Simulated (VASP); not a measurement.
# KCl (Fm-3m) in VASP: notebook

The runs below take KCl through relaxation of cell and atoms, with LDA.

All numbers are computed with VASP 6.6.1; they aren't measurements. Logs are shortened: lines on timing, memory, paths and dates and some standing lists are left out, and cuts for length are marked.

### Step 1. The cell of the first run

It takes space group Fm-3m (No. 225, cubic). The conventional cell has a = 6.078 Å, b = 6.078 Å, c = 6.078 Å, α = 90.00°, β = 90.00°, γ = 90.00°. Within 4.0 Å of K (site symmetry m-3m) lie 6 Cl at 3.04 Å. Cl (site symmetry m-3m) has 6 K at 3.04 Å within 4.0 Å.

### Step 2. Relaxation of cell and atoms, LDA

Contents of INCAR:

```
SYSTEM = KCl
PREC = Accurate ; ENCUT = 500
EDIFF = 1E-7 ; ISMEAR = 0
SIGMA = 0.02 ; LREAL = .FALSE.
LASPH = .TRUE. ; NELM = 120
ALGO = Normal ; ISIF = 3
LWAVE = .FALSE. ; LCHARG = .FALSE.
IBRION = 2 ; NSW = 100
EDIFFG = -0.002 ; GGA_COMPAT = .FALSE.
NELMIN = 4
```

Contents of KPOINTS:

```
Automatic mesh
0
G
  6 6 6
  0 0 0
```

Contents of POSCAR:

```
KCl
1.0
    0.0000000000      3.0390613769      3.0390613769
    3.0390613769      0.0000000000      3.0390613769
    3.0390613769      3.0390613769      0.0000000000
K Cl
1 1
Direct
    0.0000000000      0.0000000000      0.0000000000
    0.5000000000      0.5000000000      0.5000000000
```

Potentials or basis: VASP PAW LDA potentials, release 64 (K_sv, Cl).

Launch:

```sh
$ cat potpaw_LDA.64/K_sv/POTCAR potpaw_LDA.64/Cl/POTCAR > POTCAR
$ mpirun -np 1 vasp_std > vasp.out
```

OUTCAR:

```text
SYSTEM = KCl
   PREC = Accurate
   ENCUT = 500
   EDIFF = 1E-7
   ISMEAR = 0
   LREAL = .FALSE.
   LASPH = .TRUE.
   NELM = 120
   ISIF = 3
   IBRION = 2
   NSW = 100
   EDIFFG = -0.002
   NELMIN = 4

 ion  position               nearest neighbor table
   1  0.000  0.000  0.000-   2 3.04   2 3.04   2 3.04   2 3.04   2 3.04   2 3.04
   2  0.500  0.500  0.500-   1 3.04   1 3.04   1 3.04   1 3.04   1 3.04   1 3.04

  LATTYP: Found a face centered cubic cell.
 ALAT       =     6.0781227538

  Lattice vectors:

 A1 = (   0.0000000000,   3.0390613769,   3.0390613769)
 A2 = (   3.0390613769,   0.0000000000,   3.0390613769)
 A3 = (   3.0390613769,   3.0390613769,   0.0000000000)

Analysis of symmetry for initial positions (statically):
=====================================================================
 Subroutine PRICEL returns:
 Original cell was already a primitive cell.

 Routine SETGRP: Setting up the symmetry group for a
 face centered cubic supercell.

 Subroutine GETGRP returns: Found 48 space group operations
 (whereof 48 operations were pure point group operations)
 out of a pool of 48 trial point group operations.

The static configuration has the point symmetry O_h .

Analysis of symmetry for dynamics (positions and initial velocities):
=====================================================================
 Subroutine PRICEL returns:
 Original cell was already a primitive cell.

 Routine SETGRP: Setting up the symmetry group for a
 face centered cubic supercell.

 Subroutine GETGRP returns: Found 48 space group operations
 (whereof 48 operations were pure point group operations)
 out of a pool of 48 trial point group operations.

The dynamic configuration has the point symmetry O_h .

 Subroutine INISYM returns: Found 48 space group operations
 (whereof 48 operations are pure point group operations),
 and found     1 'primitive' translations

----------------------------------------------------------------------------------------

                                     Primitive cell

  volume of cell :      56.1369

  direct lattice vectors                    reciprocal lattice vectors
     0.000000000  3.039061377  3.039061377    -0.164524482  0.164524482  0.164524482
     3.039061377  0.000000000  3.039061377     0.164524482 -0.164524482  0.164524482
     3.039061377  3.039061377  0.000000000     0.164524482  0.164524482 -0.164524482

[... 66 lines left out ...]
   ISTART =      0    job   : 0-new  1-cont  2-samecut
   ICHARG =      2    charge: 1-file 2-atom 10-const
   ISPIN  =      1    spin polarized calculation?
   LNONCOLLINEAR =      F non collinear calculations
   LSORBIT =      F    spin-orbit coupling
   LASPH  =      T    aspherical Exc in radial PAW
   ENCUT  =  500.0 eV  36.75 Ry    6.06 a.u.   7.84  7.84  7.84*2*pi/ulx,y,z
   NELM   =    120;   NELMIN=  4; NELMDL= -5     # of ELM steps
   EDIFF  = 0.1E-06   stopping-criterion for ELM
   LREAL  =      F    real-space projection
   EDIFFG = -.2E-02   stopping-criterion for IOM
   NSW    =    100    number of steps for IOM
   IBRION =      2    ionic relax: 0-MD 1-quasi-New 2-CG
   NFREE  =      1    steps in history (QN), initial steepest desc. (CG)
   ISIF   =      3    stress and relaxation
   ISYM   =      2    0-nonsym 1-usesym 2-fastsym
   POTIM  = 0.5000    time-step for ionic-motion
   TEBEG  =    0.0;   TEEND  =   0.0 temperature during run
   PSTRESS=    0.0 pullay stress
   NELECT =      16.0000    total number of electrons
   NUPDOWN=      -1.0000    fix difference up-down
   EMIN   =  10.00;   EMAX   =-10.00  energy-range for DOS
   EFERMI =   0.00;   METHOD = LEGACY
   ISMEAR =     0;   SIGMA  =   0.02  broadening in eV -4-tet -1-fermi 0-gaus
   EFERMI_NEDOS =   21; number of points for ismear=-14 and -15
   IALGO  =     38    algorithm
   IMIX   =      4    mixing-type and parameters
     AMIX     =   0.40;   BMIX     =  1.00
     AMIX_MAG =   1.60;   BMIX_MAG =  1.00
  volume/ion in A,a.u.               =      28.07       189.42
  Fermi-wavevector in a.u.,A,eV,Ry     =   1.077371  2.035936 15.792672  1.160729
  Thomas-Fermi vector in A             =   2.213281
   LORBIT       =      0    0 simple, 1 ext, 2 COOP (PROOUT), +10 PAW based schemes
   GGA     = CA    functional components
   LHFCALC =     F    Hartree Fock is set to
   AEXX    =    0.0000 exact exchange contribution
   IVDW    =     0    specifies the selected vdW correction
   LEPSILON=     F    determine dielectric tensor
   LRPA    =     F    only Hartree local field effects (RPA)
 conjugate gradient relaxation of ions
 non-spin polarized calculation
 Gauss-broadening in eV      SIGMA  =   0.02
  energy-cutoff  :      500.00
  volume of cell :       56.14
 maximum number of plane-waves:      1458
   NGX = 15   NGY = 15   NGZ = 15

--------------------------------------- Ionic step        1  -------------------------------------------

 number of electron      16.0000000 magnetization

 Free energy of the ion-electron system (eV)
  ---------------------------------------------------
  ext. energy  EPLUGINS =         0.00000000
  ---------------------------------------------------
  free energy    TOTEN  =        -7.40764401 eV

  energy without entropy =       -7.40764401  energy(sigma->0) =       -7.40764401

------------------------ aborting loop because EDIFF is reached ----------------------------------------

  FORCE on cell =-STRESS in cart. coord.  units (eV):
  Direction    XX          YY          ZZ          XY          YZ          ZX
  --------------------------------------------------------------------------------------
  -------------------------------------------------------------------------------------
  Total        0.0198404      0.0198404      0.0198404      0.0000000     -0.0000000      0.0000000
  in kB        0.5662555      0.5662555      0.5662555      0.0000000     -0.0000000      0.0000000
  external PRESSURE =       0.5662555 kB  Pullay stress =       0.0000000 kB
[... 59 lines left out ...]
--------------------------------------- Ionic step        3  -------------------------------------------

 number of electron      16.0000000 magnetization

 Free energy of the ion-electron system (eV)
  ---------------------------------------------------
  ext. energy  EPLUGINS =         0.00000000
  ---------------------------------------------------
  free energy    TOTEN  =        -7.40766771 eV

  energy without entropy =       -7.40766771  energy(sigma->0) =       -7.40766771

 E-fermi :  -1.5125     XC(G=0):  -8.5402

 val. band max:       -1.6359151025   @ k =   0.0000   0.0000   0.0000
 cond. band min:       3.4687787230   @ k =   0.0000   0.0000   0.0000
 fundamental gap:      5.1046938255
 Fermi energy:        -1.5124930524

 k-point     1 :       0.0000    0.0000    0.0000
  band No.  band energies     occupation
      1     -28.2452      2.00000
      2     -13.7918      2.00000
      3     -11.9451      2.00000
      4     -11.9451      2.00000
      5     -11.9451      2.00000
      6      -1.6359      2.00000
      7      -1.6359      2.00000
      8      -1.6359      2.00000
      9       3.4688      0.00000
     10       6.4741      0.00000
     11       6.4741      0.00000
     12       6.4741      0.00000
[... 252 lines left out ...]
  FREE ENERGIE OF THE ION-ELECTRON SYSTEM (eV)
  ---------------------------------------------------
  free  energy   TOTEN  =        -7.4076677137 eV

  energy  without entropy=       -7.4076677137  energy(sigma->0) =       -7.40766771

 reached required accuracy - stopping structural energy minimisation
```

OSZICAR:

```text
N       E                     dE             d eps       ncg     rms          rms(c)
DAV:   1     0.110559142952E+03    0.11056E+03   -0.73214E+03   384   0.119E+03
DAV:   2    -0.128199577178E+01   -0.11184E+03   -0.10229E+03   496   0.298E+02
DAV:   3    -0.746480543814E+01   -0.61828E+01   -0.61539E+01   488   0.621E+01
[... 20 lines left out ...]
DAV:   1    -0.740770433036E+01   -0.39790E-04   -0.81403E-04   488   0.312E-01    0.392E-02
DAV:   2    -0.740767398178E+01    0.30349E-04   -0.76922E-05   468   0.840E-02    0.148E-02
DAV:   3    -0.740766761246E+01    0.63693E-05   -0.18903E-05   648   0.405E-02    0.121E-02
DAV:   4    -0.740766763921E+01   -0.26747E-07   -0.11268E-06   688   0.589E-03    0.571E-03
DAV:   5    -0.740766771366E+01   -0.74449E-07   -0.51295E-07   632   0.362E-03
   3 F= -.74076677E+01 E0= -.74076677E+01  d E =-.237063E-04
```

CONTCAR:

```text
KCl
   1.00000000000000
    -0.0000000000000000    3.0411002166701189    3.0411002166701189
     3.0411002166701189    0.0000000000000000    3.0411002166701189
     3.0411002166701189    3.0411002166701189    0.0000000000000000
  K               Cl
     1     1
Direct
     0.0000000000000000    0.0000000000000000    0.0000000000000000
     0.5000000000000000    0.5000000000000000    0.5000000000000000

  0.00000000E+00  0.00000000E+00  0.00000000E+00
  0.00000000E+00  0.00000000E+00  0.00000000E+00
```

Run time: 17 s. Hardware: 1 thread of AMD EPYC 7R13, shared host; peak memory 0.16 GiB.

Results:

* Free energy: -7.4077 eV
* Relaxed volume: 28.12 Å³/atom
* Relaxed cell: a = 4.301 Å, b = 4.301 Å, c = 4.301 Å, α = 60.00°, β = 60.00°, γ = 60.00°
* Space group after relaxing (to 0.1 Å): Fm-3m (No. 225)
* Energy gained by relaxing: 0.0 meV/atom
* Ionic steps: 3
* Pressure after relaxing: 0.0 GPa
* Band gap on the k mesh: 5.10 eV

Final structure:
```xyz
2
Lattice="0.0000 3.0411 3.0411 3.0411 0.0000 3.0411 3.0411 3.0411 0.0000" Properties=species:S:1:pos:R:3 pbc="T T T"
K     0.0000    0.0000    0.0000
Cl    3.0411    3.0411    3.0411
```

### Step 3. Relaxation of cell and atoms, LDA

This run uses another cell than the first one, of 30.78 Å³/atom.

Contents of INCAR:

```
SYSTEM = KCl
ALGO     = Normal         ! electronic algorithm
EDIFF    = 1E-7           ! SCF threshold, eV
EDIFFG   = -0.002         ! ionic threshold
ENCUT    = 500            ! plane-wave cutoff, eV
GGA_COMPAT= .False.      
IBRION   = 2              ! ionic algorithm
ISIF     = 3              ! what is computed and relaxed
ISMEAR   = 0              ! smearing method
LASPH    = .True.         ! aspherical terms in the spheres
LCHARG   = .False.        ! write CHGCAR
LREAL    = .False.        ! projectors in reciprocal space
LWAVE    = .False.        ! write WAVECAR
NELM     = 120            ! most SCF steps
NELMIN   = 4            
NSW      = 100            ! ionic steps
PREC     = Accurate       ! precision mode
SIGMA    = 0.02           ! smearing width, eV
```

Contents of KPOINTS:

```
k-points
0
Gamma
  6 6 6
  0 0 0
```

Contents of POSCAR:

```
KCl
1.0
    0.0000000000      3.1341000000      3.1341000000
    3.1341000000      0.0000000000      3.1341000000
    3.1341000000      3.1341000000      0.0000000000
K Cl
1 1
Direct
    0.0000000000      0.0000000000      0.0000000000
    0.5000000000      0.5000000000      0.5000000000
```

Potentials or basis: VASP PAW LDA potentials, release 64 (K_sv, Cl).

Launch:

```sh
$ cat potpaw_LDA.64/K_sv/POTCAR potpaw_LDA.64/Cl/POTCAR > POTCAR
$ mpirun -np 1 vasp_std > vasp.out
```

OUTCAR:

```text
SYSTEM = KCl
   EDIFF = 1E-7
   EDIFFG = -0.002
   ENCUT = 500
   IBRION = 2
   ISIF = 3
   ISMEAR = 0
   LASPH = .True.
   LREAL = .False.
   NELM = 120
   NELMIN = 4
   NSW = 100
   PREC = Accurate

 ion  position               nearest neighbor table
   1  0.000  0.000  0.000-   2 3.13   2 3.13   2 3.13   2 3.13   2 3.13   2 3.13
   2  0.500  0.500  0.500-   1 3.13   1 3.13   1 3.13   1 3.13   1 3.13   1 3.13

  LATTYP: Found a face centered cubic cell.
 ALAT       =     6.2682000000

  Lattice vectors:

 A1 = (   0.0000000000,   3.1341000000,   3.1341000000)
 A2 = (   3.1341000000,   0.0000000000,   3.1341000000)
 A3 = (   3.1341000000,   3.1341000000,   0.0000000000)

Analysis of symmetry for initial positions (statically):
[... 172 lines left out ...]
  -------------------------------------------------------------------------------------
  Total       -0.6745264     -0.6745264     -0.6745264      0.0000000      0.0000000      0.0000000
  in kB      -17.5525803    -17.5525803    -17.5525803      0.0000000      0.0000000      0.0000000
  external PRESSURE =     -17.5525803 kB  Pullay stress =       0.0000000 kB
[... 95 lines left out ...]
--------------------------------------- Ionic step        4  -------------------------------------------

 number of electron      16.0000000 magnetization

 Free energy of the ion-electron system (eV)
  ---------------------------------------------------
  ext. energy  EPLUGINS =         0.00000000
  ---------------------------------------------------
  free energy    TOTEN  =        -7.40936362 eV

  energy without entropy =       -7.40936362  energy(sigma->0) =       -7.40936362

 E-fermi :  -1.5269     XC(G=0):  -8.5366

 val. band max:       -1.6398171905   @ k =   0.0000   0.0000   0.0000
 cond. band min:       3.4620140228   @ k =   0.0000   0.0000   0.0000
 fundamental gap:      5.1018312133
 Fermi energy:        -1.5269241394

 k-point     1 :       0.0000    0.0000    0.0000
  band No.  band energies     occupation
      1     -28.2506      2.00000
      2     -13.7944      2.00000
      3     -11.9507      2.00000
      4     -11.9507      2.00000
      5     -11.9507      2.00000
      6      -1.6398      2.00000
      7      -1.6398      2.00000
      8      -1.6398      2.00000
      9       3.4620      0.00000
     10       6.4701      0.00000
     11       6.4701      0.00000
     12       6.4701      0.00000
[... 252 lines left out ...]
  FREE ENERGIE OF THE ION-ELECTRON SYSTEM (eV)
  ---------------------------------------------------
  free  energy   TOTEN  =        -7.4093636216 eV

  energy  without entropy=       -7.4093636216  energy(sigma->0) =       -7.40936362

 reached required accuracy - stopping structural energy minimisation
```

OSZICAR:

```text
N       E                     dE             d eps       ncg     rms          rms(c)
DAV:   1     0.108521799576E+03    0.10852E+03   -0.69870E+03   384   0.116E+03
DAV:   2     0.297812055026E+00   -0.10822E+03   -0.99688E+02   456   0.295E+02
DAV:   3    -0.737846802028E+01   -0.76763E+01   -0.76305E+01   500   0.685E+01
[... 36 lines left out ...]
DAV:   3    -0.740935919816E+01    0.20954E-03   -0.65042E-04   660   0.237E-01    0.678E-02
DAV:   4    -0.740936095524E+01   -0.17571E-05   -0.29397E-05   660   0.326E-02    0.332E-02
DAV:   5    -0.740936381884E+01   -0.28636E-05   -0.19283E-05   652   0.224E-02    0.487E-03
DAV:   6    -0.740936356998E+01    0.24886E-06   -0.59695E-07   536   0.807E-03    0.272E-03
DAV:   7    -0.740936362155E+01   -0.51573E-07   -0.16398E-07   468   0.322E-03
   4 F= -.74093636E+01 E0= -.74093636E+01  d E =-.315539E-01
```

CONTCAR:

```text
KCl
   1.00000000000000
     0.0000000000000000    3.0419351119706843    3.0419351119706843
     3.0419351119706843   -0.0000000000000000    3.0419351119706843
     3.0419351119706843    3.0419351119706843    0.0000000000000000
  K               Cl
     1     1
Direct
     1.0000000000000000    1.0000000000000000    1.0000000000000000
     0.5000000000000000    0.5000000000000000    0.5000000000000000

  0.00000000E+00  0.00000000E+00  0.00000000E+00
  0.00000000E+00  0.00000000E+00  0.00000000E+00
```

Wall time 24 s (1 thread of AMD EPYC 7R13, shared host); peak memory 0.16 GiB.

Results:

| Property | Result |
| --- | --- |
| Free energy | -7.4094 eV |
| Relaxed volume | 28.15 Å³/atom |
| Relaxed cell | a = 4.302 Å, b = 4.302 Å, c = 4.302 Å, α = 60.00°, β = 60.00°, γ = 60.00° |
| Space group after relaxing (to 0.1 Å) | Fm-3m (No. 225) |
| Energy gained by relaxing | 15.8 meV/atom |
| Ionic steps | 4 |
| Pressure after relaxing | 0.0 GPa |
| Band gap on the k mesh | 5.10 eV |

The path:
```tsv
step	energy change (eV)	largest force (eV/Å)	pressure (GPa)	volume (Å³)
1	0.0000	0.0000	-1.76	61.57
2	-0.0249	0.0000	-0.89	58.61
3	-0.0315	0.0000	-0.08	56.49
4	-0.0316	0.0000	0.00	56.30
```

Final structure:
```
K Cl
1.0
     0.00000    3.04194    3.04194
     3.04194    0.00000    3.04194
     3.04194    3.04194    0.00000
K Cl
1 1
Direct
  0.00000 0.00000 0.00000
  0.50000 0.50000 0.50000
```

Levels at points of the mesh, in eV from the valence-band top:
```csv
k point,band 4,band 5,band 6,band 7,band 8,band 9,band 10,band 11,band 12
"(0.00, 0.00, 0.00)",-10.31,-10.31,0.00,0.00,0.00,5.10,8.11,8.11,8.11
"(0.50, 0.00, 0.00)",-10.32,-9.99,-1.33,-0.44,-0.44,7.47,8.64,10.60,10.60
"(0.50, 0.50, 0.00)",-10.40,-10.40,-0.76,-0.25,-0.25,6.05,8.44,10.23,10.25
```

LDA usually gives volumes a few per cent too small. Zero-point motion and thermal expansion aren't in these numbers.
